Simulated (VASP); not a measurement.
Wanted: the native input for a VASP 6.6.1 run.

| Item | Value |
| --- | --- |
| Task | single point |
| Functional | PBE |
| Potentials or basis | VASP PAW PBE potentials, release 64 (Sn_d, Se) |
| Cutoff | 520 eV |
| k mesh | 4 × 4 × 2 |
| Occupations | gaussian, width 0.1 eV |
| Spin | no spin polarisation |
| Dipole correction | no |
| Further INCAR settings | ALGO = Normal; EDIFF = 1e-06; NBANDS = 28 |

The structure of SnSe lies in POSCAR:

```
SnSe
1.0
    4.2853274300      0.0000000000      0.0000000000
    0.0000000000      4.2853274300      0.0000000000
    0.0000000000      0.0000000000     10.9906921400
Sn Se
2 2
Direct
    0.5000000000      0.0000000000      0.3722291000
    0.0000000000      0.5000000000      0.6277709000
    0.5000000000      0.0000000000      0.6160395100
    0.0000000000      0.5000000000      0.3839604900
```

One way to write it, as run:

INCAR

```
  ALGO = Normal
  EDIFF = 1E-6
  ENCUT = 520
  GGA = PE
  ISIF = 2
  ISMEAR = 0
  LASPH = T
  LCHARG = F
  LREAL = F
  LWAVE = F
  NBANDS = 28
  NELM = 80
  PREC = Accurate
  SIGMA = 0.1
```

KPOINTS

```
k-points
0
Gamma
  4 4 2
```

Potentials or basis: VASP PAW PBE potentials, release 64 (Sn_d, Se).

Command:

```console
$ cat potpaw_PBE.64/Sn_d/POTCAR potpaw_PBE.64/Se/POTCAR > POTCAR
$ mpirun -np 1 vasp_std > vasp.out
```

Results of the run:

| Property | Result |
| --- | --- |
| Largest force | 0.188 eV/Å |
| Band gap on the k mesh | 1.61 eV (least direct gap 1.72 eV) |

Caveat: there is no dipole correction, which matters where the two faces differ; spin-orbit coupling is left out, which moves the levels of the heavy elements.

It took 32 s on 1 thread of AMD EPYC 9R45 96-Core Processor (Zen 5), with other jobs on the host, peak memory 0.26 GiB.
